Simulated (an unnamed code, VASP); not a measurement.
**K2Ca3Cl: VASP beside the unnamed code**

```
K Ca Cl
1.0
     4.00963    0.00000    0.00000
     0.00000    4.00963    0.00000
     0.00000    0.00000   17.66528
K Ca Cl
2 3 1
Direct
  0.00000 0.50000 0.76560
  0.50000 0.00000 0.23440
  0.50000 0.50000 0.00000
  0.00000 0.50000 0.42451
  0.50000 0.00000 0.57549
  0.00000 0.00000 0.00000
```

Change from the starting cell: species swapped into the Hf2CuSb3 type (P-4m2, No. 115).

Alike in both runs: functional PBE; k mesh 10 × 10 × 2; occupations gaussian, width 0.1 eV; no spin polarisation.

The unnamed code relaxed the structure, and its values are those at the end. VASP's run is a single point on that final structure, the one shown.

|  | VASP | unnamed code |
| --- | --- | --- |
| version | VASP 6.6.1 | unnamed code |
| potentials or method | VASP PAW PBE potentials, release 64 (K_sv, Ca_sv, Cl) | scalar-relativistic, plane waves, PAW |
| plane-wave cutoff (eV) | 520 | 420 |
| valence electrons in the cell | 55 | 55 |

```tsv
	VASP	unnamed code	unnamed code less VASP
gap on the k mesh at the Fermi level (eV)	none	none	-
pressure (GPa)	0.0	0.0	-0.01
```

A gap of «none» marks a metal or a gap that the smearing closes. The functional is the same, so the differences come from potentials, cutoffs and numerics.

Time and hardware:

|  | VASP | unnamed code |
| --- | --- | --- |
| wall time | not given | 243 s |
| run on | 1 core | 1 thread |
| processor | Intel Xeon Platinum 8488C (Sapphire Rapids) | Arm Neoverse N1 |
| launch command | `mpirun -np 1 vasp_std > vasp.out` | `dft run input.yaml --threads 1 --pin off --max-ram 2560MiB --backend cpu --events-out ev --progress --plain --runs-dir out` |

Each time is that of a single run on a host shared with other jobs, which can slow it. The unnamed code's time covers its whole relaxation, of 4 steps. The unnamed code was a development build.
